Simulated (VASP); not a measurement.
# K in VASP: a series of runs

The runs below take K through single point, with PBE+D3(BJ), PBE+D4.

Program: VASP 6.6.1. These are calculated values, not measurements. Logs are shortened: lines on timing, memory, paths and dates and some standing lists are left out, and cuts for length are marked.

## (1) The cell of the first run

The cell holds a molecule in a box, 1 atom: a = 10.500 Å, b = 11.000 Å, c = 11.500 Å, α = 90.00°, β = 90.00°, γ = 90.00°.

## (2) Single point, PBE+D3(BJ), collinear spin

INCAR

```
SYSTEM = K
PREC = Accurate ; ENCUT = 400
EDIFF = 1E-6 ; ISMEAR = 0
SIGMA = 0.005 ; LREAL = .False.
LASPH = .True. ; NELM = 200
ALGO = Normal ; ISIF = 2
LWAVE = .False. ; LCHARG = .False.
ISPIN = 2 ; MAGMOM = 0.5
LORBIT = 11 ; GGA = PE
IVDW = 12 ; NBANDS = 14
GGA_COMPAT = .False. ; NELMDL = -8
```

KPOINTS

```
regular mesh
0
Gamma
  1 1 1
  0 0 0
```

POSCAR

```
K
1.0
   10.5000000000      0.0000000000      0.0000000000
    0.0000000000     11.0000000000      0.0000000000
    0.0000000000      0.0000000000     11.5000000000
K
1
Direct
    0.5000000000      0.5045454500      0.5000000000
```

Potentials or basis: VASP PAW PBE potentials, release 64 (K_sv).

Launch:

```bash
cat potpaw_PBE.64/K_sv/POTCAR > POTCAR
mpirun -np 1 vasp_gam > vasp.out
```

OUTCAR:

```text
SYSTEM = K
   PREC = Accurate
   ENCUT = 400
   EDIFF = 1E-6
   ISMEAR = 0
   LREAL = .False.
   LASPH = .True.
   NELM = 200
   ISIF = 2
   ISPIN = 2
   LORBIT = 11
   GGA = PE
   IVDW = 12
   NELMDL = -8
 IVDW          = 12

 ion  position               nearest neighbor table
   1  0.500  0.505  0.500-

  LATTYP: Found a simple orthorhombic cell.
 ALAT       =    10.5000000000
 B/A-ratio  =     1.0476190476
 C/A-ratio  =     1.0952380952

  Lattice vectors:

 A1 = (  10.5000000000,   0.0000000000,   0.0000000000)
 A2 = (   0.0000000000,  11.0000000000,   0.0000000000)
 A3 = (   0.0000000000,   0.0000000000,  11.5000000000)

Analysis of symmetry for initial positions (statically):
=====================================================================
 Subroutine PRICEL returns:
 Original cell was already a primitive cell.

 Routine SETGRP: Setting up the symmetry group for a
 simple orthorhombic supercell.

 Subroutine GETGRP returns: Found  8 space group operations
 (whereof  4 operations were pure point group operations)
 out of a pool of  8 trial point group operations.

The static configuration has the point symmetry C_2v.
 The point group associated with its full space group is D_2h.

Analysis of symmetry for dynamics (positions and initial velocities):
=====================================================================
 Subroutine PRICEL returns:
 Original cell was already a primitive cell.

 Routine SETGRP: Setting up the symmetry group for a
 simple orthorhombic supercell.

 Subroutine GETGRP returns: Found  8 space group operations
 (whereof  4 operations were pure point group operations)
 out of a pool of  8 trial point group operations.

The dynamic configuration has the point symmetry C_2v.
 The point group associated with its full space group is D_2h.

Analysis of structural, dynamic, and magnetic symmetry:
=====================================================================
 Subroutine PRICEL returns:
 Original cell was already a primitive cell.

 Routine SETGRP: Setting up the symmetry group for a
 simple orthorhombic supercell.

 Subroutine GETGRP returns: Found  8 space group operations
 (whereof  4 operations were pure point group operations)
 out of a pool of  8 trial point group operations.

The overall configuration has the point symmetry C_2v.
 The point group associated with its full space group is D_2h.

 Subroutine INISYM returns: Found  8 space group operations
 (whereof  4 operations are pure point group operations),
 and found     1 'primitive' translations

----------------------------------------------------------------------------------------

                                     Primitive cell

  volume of cell :    1328.2500

  direct lattice vectors                    reciprocal lattice vectors
    10.500000000  0.000000000  0.000000000     0.095238095  0.000000000  0.000000000
     0.000000000 11.000000000  0.000000000     0.000000000  0.090909091  0.000000000
     0.000000000  0.000000000 11.500000000     0.000000000  0.000000000  0.086956522

  length of vectors
    10.500000000 11.000000000 11.500000000     0.095238095  0.090909091  0.086956522

  position of ions in fractional coordinates (direct lattice)
     0.500000000  0.504545450  0.500000000

  ion indices of the primitive-cell ions
   primitive index   ion index
                 1           1

----------------------------------------------------------------------------------------

 KPOINTS: regular mesh

Automatic generation of k-mesh.
 Grid dimensions read from file:
 generate k-points for:    1    1    1

 Generating k-lattice:

  Cartesian coordinates                     Fractional coordinates (reciprocal lattice)
     0.095238095  0.000000000  0.000000000     1.000000000  0.000000000  0.000000000
     0.000000000  0.090909091  0.000000000     0.000000000  1.000000000  0.000000000
     0.000000000  0.000000000  0.086956522     0.000000000  0.000000000  1.000000000

  Length of vectors
     0.095238095  0.090909091  0.086956522

  Shift w.r.t. Gamma in fractional coordinates (k-lattice)
     0.000000000  0.000000000  0.000000000

 Subroutine IBZKPT returns following result:
 ===========================================

 Found      1 irreducible k-points:

 Following reciprocal coordinates:
            Coordinates               Weight
  0.000000  0.000000  0.000000      1.000000
   k-points           NKPTS =      1   k-points in BZ     NKDIM =      1   number of bands    NBANDS=     14
   number of dos      NEDOS =    301   number of ions     NIONS =      1
   total plane-waves  NPLWV = 403200
   dimension x,y,z NGX =    70 NGY =   72 NGZ =   80
   dimension x,y,z NGXF=   140 NGYF=  144 NGZF=  160
   ions per type =               1
   NGX,Y,Z   is equivalent  to a cutoff of  11.08, 10.88, 11.56 a.u.
   NGXF,Y,Z  is equivalent  to a cutoff of  22.17, 21.76, 23.13 a.u.
 SYSTEM =  K
   PREC   = accura    normal or accurate (medium, high low for compatibility)
   ISTART =      0    job   : 0-new  1-cont  2-samecut
   ICHARG =      2    charge: 1-file 2-atom 10-const
   ISPIN  =      2    spin polarized calculation?
   LNONCOLLINEAR =      F non collinear calculations
   LSORBIT =      F    spin-orbit coupling
   LASPH  =      T    aspherical Exc in radial PAW
   ENCUT  =  400.0 eV  29.40 Ry    5.42 a.u.  17.12 17.94 18.75*2*pi/ulx,y,z
   NELM   =    200;   NELMIN=  2; NELMDL= -8     # of ELM steps
   EDIFF  = 0.1E-05   stopping-criterion for ELM
   LREAL  =      F    real-space projection
   EDIFFG = 0.1E-04   stopping-criterion for IOM
   NSW    =      0    number of steps for IOM
   IBRION =     -1    ionic relax: 0-MD 1-quasi-New 2-CG
   NFREE  =      0    steps in history (QN), initial steepest desc. (CG)
   ISIF   =      2    stress and relaxation
   ISYM   =      2    0-nonsym 1-usesym 2-fastsym
   POTIM  = 0.5000    time-step for ionic-motion
   TEBEG  =    0.0;   TEEND  =   0.0 temperature during run
   PSTRESS=    0.0 pullay stress
   NELECT =       9.0000    total number of electrons
   NUPDOWN=      -1.0000    fix difference up-down
   EMIN   =  10.00;   EMAX   =-10.00  energy-range for DOS
   EFERMI =   0.00;   METHOD = LEGACY
   ISMEAR =     0;   SIGMA  =   0.01  broadening in eV -4-tet -1-fermi 0-gaus
   EFERMI_NEDOS =   21; number of points for ismear=-14 and -15
   IALGO  =     38    algorithm
   IMIX   =      4    mixing-type and parameters
     AMIX     =   0.40;   BMIX     =  1.00
     AMIX_MAG =   1.60;   BMIX_MAG =  1.00
  volume/ion in A,a.u.               =    1328.25      8963.47
  Fermi-wavevector in a.u.,A,eV,Ry     =   0.309786  0.585411  1.305719  0.095968
  Thomas-Fermi vector in A             =   1.186821
   LORBIT       =     11    0 simple, 1 ext, 2 COOP (PROOUT), +10 PAW based schemes
   GGA     = PE    functional components
   LHFCALC =     F    Hartree Fock is set to
   AEXX    =    0.0000 exact exchange contribution
   IVDW    =    12    specifies the selected vdW correction
   LEPSILON=     F    determine dielectric tensor
   LRPA    =     F    only Hartree local field effects (RPA)
 spin polarized calculation
 Gauss-broadening in eV      SIGMA  =   0.01
  energy-cutoff  :      400.00
  volume of cell :     1328.25
 maximum number of plane-waves:     12033
 NGX is ok and might be reduce to    70

 number of electron       9.0000000 magnetization       0.9999995

 Free energy of the ion-electron system (eV)
  ---------------------------------------------------
  ext. energy  EPLUGINS =         0.00000000
  ---------------------------------------------------
  free energy    TOTEN  =        -0.21666725 eV

  energy without entropy =       -0.21666725  energy(sigma->0) =       -0.21666725

 E-fermi :  -2.3721     XC(G=0):  -0.7809

 val. band max:       -2.4299988802   @ k =   0.0000   0.0000   0.0000
 cond. band min:      -1.3846466425   @ k =   0.0000   0.0000   0.0000
 fundamental gap:      1.0453522377
 Fermi energy:        -2.3721213530

 spin component 1

 k-point     1 :       0.0000    0.0000    0.0000
  band No.  band energies     occupation
      1     -35.2181      1.00000
      2     -18.7007      1.00000
      3     -18.7000      1.00000
      4     -18.6990      1.00000
      5      -2.4300      1.00000
      6      -0.7274      0.00000
      7      -0.6902      0.00000
      8      -0.6435      0.00000
      9      -0.2674      0.00000
     10      -0.0162      0.00000
     11      -0.0023      0.00000
     12       0.4400      0.00000
     13       0.4714      0.00000
     14       0.4929      0.00000
 Fermi energy:        -2.3721213530

 spin component 2

 k-point     1 :       0.0000    0.0000    0.0000
  band No.  band energies     occupation
      1     -35.1631      1.00000
      2     -18.6184      1.00000
      3     -18.6176      1.00000
      4     -18.6166      1.00000
      5      -1.3846      0.00000
      6       0.5882      0.00000
      7       0.6077      0.00000
      8       0.6267      0.00000
      9       0.6866      0.00000
     10       1.2202      0.00000
     11       1.3157      0.00000
     12       1.4755      0.00000
     13       1.5033      0.00000
     14       1.5155      0.00000

------------------------ aborting loop because EDIFF is reached ----------------------------------------

 Edisp (eV)   -0.00890

 E8    (eV) :    -0.0020

  FORCE on cell =-STRESS in cart. coord.  units (eV):
  Direction    XX          YY          ZZ          XY          YZ          ZX
  --------------------------------------------------------------------------------------
  -------------------------------------------------------------------------------------
  Total      -0.17233    -0.12864    -0.09671     0.00000     0.00000     0.00000
  in kB      -0.20787    -0.15517    -0.11666     0.00000     0.00000     0.00000
  external pressure =       -0.16 kB  Pullay stress =        0.00 kB

 VOLUME and BASIS-vectors are now :
 -----------------------------------------------------------------------------
  energy-cutoff  :      400.00
  volume of cell :     1328.25
      direct lattice vectors                 reciprocal lattice vectors
    10.500000000  0.000000000  0.000000000     0.095238095  0.000000000  0.000000000
     0.000000000 11.000000000  0.000000000     0.000000000  0.090909091  0.000000000
     0.000000000  0.000000000 11.500000000     0.000000000  0.000000000  0.086956522

 POSITION                                       TOTAL-FORCE (eV/Angst)
 -----------------------------------------------------------------------------------
      5.25000      5.55000      5.75000         0.000000     -0.000000      0.000000
 -----------------------------------------------------------------------------------
    total drift:                                0.000000      0.000015     -0.000000

  FREE ENERGIE OF THE ION-ELECTRON SYSTEM (eV)
  ---------------------------------------------------
  free  energy   TOTEN  =        -0.2255691773 eV

  energy  without entropy=       -0.2255691773  energy(sigma->0) =       -0.22556918

 total charge

# of ion       s       p       d       tot
------------------------------------------
    1        1.988   5.536   0.000   7.524

 magnetization (x)

# of ion       s       p       d       tot
------------------------------------------
    1        0.044  -0.009   0.000   0.035
```

Wall time 3.8 min (1 thread of Intel Xeon 8481C, shared host); peak memory 1 GiB.

Results:

```
Free energy                                           : -0.2256 eV
Gap between the frontier levels                       : 1.05 eV
Net moment                                            : 1.00 μB per cell
Site moments                                          : K +0.04 μB
Valence electrons inside the program's atomic spheres : K 7.52
Dispersion energy per atom                            : -0.009 eV
```

## (3) Single point, PBE+D4, collinear spin

INCAR

```
SYSTEM = K
PREC = Accurate
ENCUT = 400
EDIFF = 1E-6
ISMEAR = 0
SIGMA = 0.005
LREAL = .FALSE.
LASPH = .TRUE.
NELM = 200
ALGO = Normal
ISIF = 2
LWAVE = .FALSE.
LCHARG = .FALSE.
ISPIN = 2
MAGMOM = 0.5
LORBIT = 11
GGA = PE
IVDW = 13
NBANDS = 14
GGA_COMPAT = .FALSE.
NELMDL = -8
```

KPOINTS

```
Automatic mesh
0
G
  1 1 1
  0 0 0
```

POSCAR is that of step 2.

Potentials or basis: VASP PAW PBE potentials, release 64 (K_sv).

Launch:

```bash
cat potpaw_PBE.64/K_sv/POTCAR > POTCAR
mpirun -np 1 vasp_gam > vasp.out
```

OUTCAR:

```text
SYSTEM = K
   PREC = Accurate
   ENCUT = 400
   EDIFF = 1E-6
   ISMEAR = 0
   LREAL = .FALSE.
   LASPH = .TRUE.
   NELM = 200
   ISIF = 2
   ISPIN = 2
   LORBIT = 11
   GGA = PE
   IVDW = 13
   NELMDL = -8

 ion  position               nearest neighbor table
   1  0.500  0.505  0.500-

  LATTYP: Found a simple orthorhombic cell.
 ALAT       =    10.5000000000
 B/A-ratio  =     1.0476190476
 C/A-ratio  =     1.0952380952

  Lattice vectors:
[... 224 lines left out ...]
  Direction    XX          YY          ZZ          XY          YZ          ZX
  --------------------------------------------------------------------------------------
  -------------------------------------------------------------------------------------
  Total      -0.17745    -0.13237    -0.09954     0.00000     0.00000     0.00000
  in kB      -0.21405    -0.15967    -0.12006     0.00000     0.00000     0.00000
  external pressure =       -0.16 kB  Pullay stress =        0.00 kB

 VOLUME and BASIS-vectors are now :
 -----------------------------------------------------------------------------
  energy-cutoff  :      400.00
  volume of cell :     1328.25
      direct lattice vectors                 reciprocal lattice vectors
    10.500000000  0.000000000  0.000000000     0.095238095  0.000000000  0.000000000
     0.000000000 11.000000000  0.000000000     0.000000000  0.090909091  0.000000000
     0.000000000  0.000000000 11.500000000     0.000000000  0.000000000  0.086956522

 POSITION                                       TOTAL-FORCE (eV/Angst)
 -----------------------------------------------------------------------------------
      5.25000      5.55000      5.75000         0.000000      0.000000      0.000000
 -----------------------------------------------------------------------------------
    total drift:                                0.000000      0.000015     -0.000000

  FREE ENERGIE OF THE ION-ELECTRON SYSTEM (eV)
  ---------------------------------------------------
  free  energy   TOTEN  =        -0.2272850835 eV

  energy  without entropy=       -0.2272850835  energy(sigma->0) =       -0.22728508

 total charge

# of ion       s       p       d       tot
------------------------------------------
    1        1.988   5.536   0.000   7.524

 magnetization (x)

# of ion       s       p       d       tot
------------------------------------------
    1        0.044  -0.009   0.000   0.035
```

stdout:

```text
POSCAR found type information on POSCAR K
 POSCAR found :  1 types and       1 ions
 scaLAPACK will be used
 LDA part: xc-table for (Slater+PW92), standard interpolation
 POSCAR, INCAR and KPOINTS ok, starting setup
 FFT: planning ... GRIDC
 FFT: planning ... GRID_SOFT
 FFT: planning ... GRID
 WAVECAR not read
 entering main loop
```

Run time: 3.2 min. Hardware: 1 thread of Intel Xeon 8481C, shared host; peak memory 1 GiB.

What came out:

- Free energy: -0.2273 eV
- Gap between the frontier levels: 1.05 eV
- Net moment: 1.00 μB per cell
- Site moments: K +0.04 μB
- Valence electrons inside the program's atomic spheres: K 7.52
- Dispersion energy per atom: -0.011 eV

Levels at points of the mesh, in eV from the valence-band top:
Spin up:
| k point | band 3 | band 4 | band 5 | band 6 | band 7 | band 8 |
| --- | --- | --- | --- | --- | --- | --- |
| (0.00, 0.00, 0.00) | -16.27 | -16.27 | 0.00 | 1.70 | 1.74 | 1.79 |
Spin down:
```tsv
k point	band 2	band 3	band 4	band 5	band 6	band 7
(0.00, 0.00, 0.00)	-16.19	-16.19	-16.19	1.05	3.02	3.04
```
